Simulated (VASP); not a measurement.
# SnO (P4/nmm) in VASP: further runs, part 2 of 3

VASP 6.6.1. The steps go on from the part before.

**3. Relaxation of cell and atoms, BLYP+D3(BJ)**

This run uses another cell than the first one, of 17.77 Å³/atom.

Contents of INCAR:

```
SYSTEM = SnO
  PREC = Accurate
  ENCUT = 600
  EDIFF = 1E-7
  ISMEAR = -1
  SIGMA = 0.05
  LREAL = .False.
  LASPH = .True.
  NELM = 80
  ALGO = Normal
  ISIF = 3
  LWAVE = .False.
  LCHARG = .False.
  GGA = B5
  ALDAX = 1.0
  AGGAX = 1.0
  AGGAC = 1.0
  ALDAC = 0.0
  IVDW = 12
  IBRION = 2
  NSW = 60
  EDIFFG = -0.01
  VDW_S6 = 1.0
  VDW_S8 = 2.6996
  VDW_A1 = 0.4298
  VDW_A2 = 4.2359
```

Contents of KPOINTS:

```
Automatic mesh
0
Gamma
  7 7 6
  0 0 0
```

Contents of POSCAR:

```
SnO
1.0
    3.8136952200      0.0000000000      0.0000000000
    0.0000000000      3.8136952200      0.0000000000
    0.0000000000      0.0000000000      4.8869133000
Sn O
2 2
Direct
    0.5000000000      0.0000000000      0.7646261400
    0.0000000000      0.5000000000      0.2353738600
    0.0000000000      0.0000000000      0.0000000000
    0.5000000000      0.5000000000      0.0000000000
```

Potentials or basis: VASP PAW PBE potentials, release 64 (Sn_d, O).

Run with:

```
$ cat potpaw_PBE.64/Sn_d/POTCAR potpaw_PBE.64/O/POTCAR > POTCAR
$ mpirun -np 1 vasp_std > vasp.out
```

OUTCAR:

```text
SYSTEM = SnO
   PREC = Accurate
   ENCUT = 600
   EDIFF = 1E-7
   ISMEAR = -1
   LREAL = .False.
   LASPH = .True.
   NELM = 80
   ISIF = 3
   GGA = B5
   IVDW = 12
   IBRION = 2
   NSW = 60
   EDIFFG = -0.01
 IVDW          = 12

 ion  position               nearest neighbor table
   1  0.500  0.000  0.765-   3 2.23   4 2.23   4 2.23   3 2.23   2 3.54   2 3.54   2 3.54   2 3.54
                             2 3.74   2 3.74   2 3.74   2 3.74
   2  0.000  0.500  0.235-   3 2.23   4 2.23   3 2.23   4 2.23   1 3.54   1 3.54   1 3.54   1 3.54
                             1 3.74   1 3.74   1 3.74   1 3.74
   3  0.000  0.000  0.000-   1 2.23   2 2.23   2 2.23   1 2.23
   4  0.500  0.500  0.000-   1 2.23   2 2.23   1 2.23   2 2.23

  LATTYP: Found a simple tetragonal cell.
 ALAT       =     3.8136952200
 C/A-ratio  =     1.2814116016

  Lattice vectors:

 A1 = (   3.8136952200,   0.0000000000,   0.0000000000)
 A2 = (   0.0000000000,   3.8136952200,   0.0000000000)
 A3 = (   0.0000000000,   0.0000000000,   4.8869133000)

Analysis of symmetry for initial positions (statically):
=====================================================================
 Subroutine PRICEL returns:
 Original cell was already a primitive cell.

 Routine SETGRP: Setting up the symmetry group for a
 simple tetragonal supercell.

[... 168 lines left out ...]
  ext. energy  EPLUGINS =         0.00000000
  ---------------------------------------------------
  free energy    TOTEN  =       -20.93603525 eV

  energy without entropy =      -20.93598239  energy(sigma->0) =      -20.93600882

------------------------ aborting loop because EDIFF is reached ----------------------------------------

 Edisp (eV)   -2.10765

 E8    (eV) :    -1.5455
[... 111 lines left out ...]
  FREE ENERGIE OF THE ION-ELECTRON SYSTEM (eV)
  ---------------------------------------------------
  free  energy   TOTEN  =       -23.0801776138 eV

  energy  without entropy=      -23.0801328043  energy(sigma->0) =      -23.08015521

[... ionic steps 4 to 8 ...]

--------------------------------------- Ionic step        9  -------------------------------------------

 number of electron      39.9999993 magnetization

------------------------ aborting loop because EDIFF is reached ----------------------------------------
[... 79 lines left out ...]
--------------------------------------- Ionic step       11  -------------------------------------------

 number of electron      39.9999993 magnetization

 Free energy of the ion-electron system (eV)
  ---------------------------------------------------
  ext. energy  EPLUGINS =         0.00000000
  ---------------------------------------------------
  free energy    TOTEN  =       -20.99805634 eV

  energy without entropy =      -20.99798561  energy(sigma->0) =      -20.99802097

 E-fermi :   7.2845     XC(G=0):  -9.5955

 val. band max:        7.0100232686   @ k =   0.0000   0.0000   0.0000
 cond. band min:       7.5642767916   @ k =   0.4286   0.4286   0.0000
 fundamental gap:      0.5542535230
 Fermi energy:         7.2845211747

 k-point     1 :       0.0000    0.0000    0.0000
  band No.  band energies     occupation
      1     -14.6584      2.00000
      2     -14.3125      2.00000
      3     -14.3125      2.00000
      4     -14.3030      2.00000
      5     -14.2763      2.00000
      6     -14.2671      2.00000
[... 637 lines left out ...]
     23      11.9032      0.00000
     24      12.9801      0.00000

 [... further k-points ...]

------------------------ aborting loop because EDIFF is reached ----------------------------------------

 Edisp (eV)   -2.08780

 E8    (eV) :    -1.5318
[... 27 lines left out ...]
  FREE ENERGIE OF THE ION-ELECTRON SYSTEM (eV)
  ---------------------------------------------------
  free  energy   TOTEN  =       -23.0858571164 eV

  energy  without entropy=      -23.0857863807  energy(sigma->0) =      -23.08582175

 reached required accuracy - stopping structural energy minimisation
```

Wall time 5.8 min (1 thread of Intel Xeon 6975P-C (Granite Rapids), shared host); peak memory 0.24 GiB.

Results:

```
Free energy                           : -23.0859 eV
Relaxed volume                        : 17.97 Å³/atom
Relaxed cell                          : a = 3.874 Å, b = 3.874 Å, c = 4.789 Å, α = 90.00°, β = 90.00°, γ = 90.00°
Space group after relaxing (to 0.1 Å) : P4/nmm (No. 129)
Energy gained by relaxing             : 10.5 meV/atom
Ionic steps                           : 11
Pressure after relaxing               : 0.0 GPa
Largest force after relaxing          : 0.004 eV/Å
Band gap on the k mesh                : 0.55 eV (least direct gap 2.21 eV)
Dispersion energy per atom            : -0.522 eV
```

Forces on the atoms (eV/Å):
```
Sn   0.000  0.000  0.004
Sn   0.000  0.000 -0.004
O    0.000  0.000  0.000
O    0.000  0.000  0.000
```

Step by step:
```tsv
step	energy change (eV)	largest force (eV/Å)	pressure (GPa)	volume (Å³)
1	0.0000	0.6890	3.74	71.08
2	-0.0021	0.6531	-3.35	75.43
3	-0.0365	0.0233	-0.10	73.22
4	-0.0365	0.0098	-0.04	73.18
5	-0.0383	0.0289	-0.07	73.16
6	-0.0396	0.0963	-0.14	73.13
7	-0.0407	0.0506	-0.24	72.91
8	-0.0417	0.0504	-0.44	72.41
9	-0.0422	0.0149	-0.12	72.01
10	-0.0421	0.0062	0.08	71.78
11	-0.0422	0.0041	-0.02	71.89
```

Final structure:
```yaml
crystal:
  lattice:
    - [3.87437, 0.00000, 0.00000]
    - [0.00000, 3.87437, 0.00000]
    - [0.00000, 0.00000, 4.78934]
  atoms:
    - { symbol: Sn, position: [0.50000, 0.00000, 0.75710] }
    - { symbol: Sn, position: [0.00000, 0.50000, 0.24290] }
    - { symbol: O, position: [0.00000, 0.00000, 0.00000] }
    - { symbol: O, position: [0.50000, 0.50000, 0.00000] }
```

Caveat: semilocal functionals underestimate gaps, and a narrow one can read as zero; the PAW data sets were made with another functional, which shifts forces and pressure a little; spin-orbit coupling is left out, which moves the levels of the heavy elements. A k mesh can miss the band edges.

**4. Relaxation of cell and atoms, BLYP+D4**

This run uses another cell than the first one, of 17.77 Å³/atom.

Contents of INCAR:

```
PREC = Accurate
ENCUT = 600
EDIFF = 1E-6
ISMEAR = -1
SIGMA = 0.05
LREAL = False
LASPH = True
NELM = 60
ALGO = Normal
ISIF = 3
LWAVE = False
LCHARG = False
GGA = B5
ALDAX = 1.0
AGGAX = 1.0
AGGAC = 1.0
ALDAC = 0.0
IVDW = 13
VDW_S6 = 1.0
VDW_S8 = 2.34076671
VDW_A1 = 0.44488865
VDW_A2 = 4.0933009
IBRION = 2
NSW = 60
EDIFFG = -0.01
```

Contents of KPOINTS:

```
regular mesh
0
Gamma
  7 7 6
```

POSCAR is that of step 3.

Run with:

```
$ cat potpaw_PBE.64/Sn_d/POTCAR potpaw_PBE.64/O/POTCAR > POTCAR
$ mpirun -np 1 vasp_std > vasp.out
```

Run time: 5 min. Hardware: 1 thread of Intel Xeon 6975P-C (Granite Rapids), shared host; peak memory 0.24 GiB.

The run converged. Its results:

```yaml
Free_energy: -23.0118 eV
Relaxed_volume: 18.19 Å³/atom
Relaxed_cell: a = 3.879 Å, b = 3.879 Å, c = 4.835 Å, α = 90.00°, β = 90.00°, γ = 90.00°
Space_group_after_relaxing_to_0.1_Å: P4/nmm (No. 129)
Energy_gained_by_relaxing: 11.3 meV/atom
Ionic_steps: 12
Pressure_after_relaxing: 0.0 GPa
Band_gap_on_the_k_mesh: 0.61 eV (least direct gap 2.20 eV)
Dispersion_energy_per_atom: -0.497 eV
```

Step by step:
| step | energy change (eV) | largest force (eV/Å) | pressure (GPa) | volume (Å³) |
| --- | --- | --- | --- | --- |
| 1 | 0.0000 | 0.6891 | 4.07 | 71.08 |
| 2 | -0.0046 | 0.6971 | -3.25 | 75.82 |
| 3 | -0.0416 | 0.0600 | -0.02 | 73.44 |
| 4 | -0.0416 | 0.0458 | 0.07 | 73.39 |
| 5 | -0.0433 | 0.0053 | 0.06 | 73.48 |
| 6 | -0.0439 | 0.0645 | 0.00 | 73.57 |
| 7 | -0.0442 | 0.0181 | -0.26 | 73.59 |
| 8 | -0.0442 | 0.0001 | -0.34 | 73.59 |
| 9 | -0.0444 | 0.0034 | -0.33 | 73.51 |
| 10 | -0.0448 | 0.0117 | -0.25 | 73.28 |
| 11 | -0.0452 | 0.0295 | -0.13 | 72.81 |
| 12 | -0.0452 | 0.0011 | 0.00 | 72.75 |

Final structure:
```
Sn O
1.0
     3.87916    0.00000    0.00000
     0.00000    3.87916    0.00000
     0.00000    0.00000    4.83475
Sn O
2 2
Direct
  0.50000 0.00000 0.75920
  0.00000 0.50000 0.24080
  0.00000 0.00000 0.00000
  0.50000 0.50000 0.00000
```

Levels at points of the mesh, in eV from the valence-band top:
| k point | band 16 | band 17 | band 18 | band 19 | band 20 | band 21 | band 22 | band 23 | band 24 |
| --- | --- | --- | --- | --- | --- | --- | --- | --- | --- |
| (0.00, 0.00, 0.00) | -5.66 | -3.04 | -2.78 | -2.78 | 0.00 | 2.23 | 4.66 | 4.66 | 4.69 |
| (0.00, 0.00, 0.50) | -3.11 | -3.11 | -2.80 | -2.80 | -1.82 | 1.88 | 3.04 | 3.04 | 3.71 |

Caveat: semilocal functionals underestimate gaps, and a narrow one can read as zero; the PAW data sets were made with another functional, which shifts forces and pressure a little; spin-orbit coupling is left out, which moves the levels of the heavy elements.

**5. Single point, BLYP**

This run uses another cell than the first one, of 18.48 Å³/atom.

Contents of INCAR:

```
  AGGAC = 1.0
  AGGAX = 1.0
  ALDAC = 0.0
  ALDAX = 1.0
  ALGO = Normal
  EDIFF = 1E-6
  ENCUT = 1340
  GGA = B5
  GGA_COMPAT = F
  ISIF = 2
  ISMEAR = -1
  LASPH = T
  LCHARG = T
  LELF = T
  LREAL = F
  LVHAR = T
  LWAVE = F
  NBANDS = 28
  NELM = 120
  PREC = Accurate
  SIGMA = 0.05
```

Contents of KPOINTS:

```
k-points
0
Gamma
  7 7 6
```

Contents of POSCAR:

```
SnO
1.0
    3.8638811754      0.0000000000      0.0000000000
    0.0000000000      3.8638811754      0.0000000000
    0.0000000000      0.0000000000      4.9512221655
Sn O
2 2
Direct
    0.5000000000      0.0000000000      0.7646261400
    0.0000000000      0.5000000000      0.2353738600
    0.0000000000      0.0000000000      0.0000000000
    0.5000000000      0.5000000000      0.0000000000
```

Potentials or basis: VASP PAW PBE potentials, release 64 (Sn_d, O_h).

Run with:

```
$ cat potpaw_PBE.64/Sn_d/POTCAR potpaw_PBE.64/O_h/POTCAR > POTCAR
$ mpirun -np 1 vasp_std > vasp.out
```

It took 2.9 min on 1 thread of Intel Xeon 6975P-C (Granite Rapids), shared host; peak memory 0.52 GiB.

The run converged. Its results:

| Property | Result |
| --- | --- |
| Free energy | -21.0614 eV |
| Pressure | 4.3 GPa |
| Largest force | 0.102 eV/Å |
| Band gap on the k mesh | 0.70 eV (least direct gap 2.15 eV) |

Forces in eV/Å, atoms in the order of the input:
```
Sn   0.000  0.000 -0.102
Sn   0.000  0.000  0.102
O    0.000  0.000  0.000
O    0.000  0.000  0.000
```

Stress tensor (GPa, compression positive):
```
4.58 0.00 0.00
0.00 4.58 0.00
0.00 0.00 3.85
```

Levels at points of the mesh, in eV from the valence-band top:
```tsv
k point	band 16	band 17	band 18	band 19	band 20	band 21	band 22	band 23	band 24	band 25
(0.00, 0.00, 0.00)	-5.72	-3.10	-2.82	-2.82	0.00	2.15	4.42	4.78	4.78	5.66
(0.00, 0.00, 0.50)	-3.27	-3.16	-2.84	-2.84	-1.92	1.88	3.18	3.18	3.80	7.84
```

Caveat: the cell stands under pressure; semilocal functionals underestimate gaps, and a narrow one can read as zero; the PAW data sets were made with another functional, which shifts forces and pressure a little; spin-orbit coupling is left out, which moves the levels of the heavy elements. A k mesh can miss the band edges.

[end of part 2 of 3]
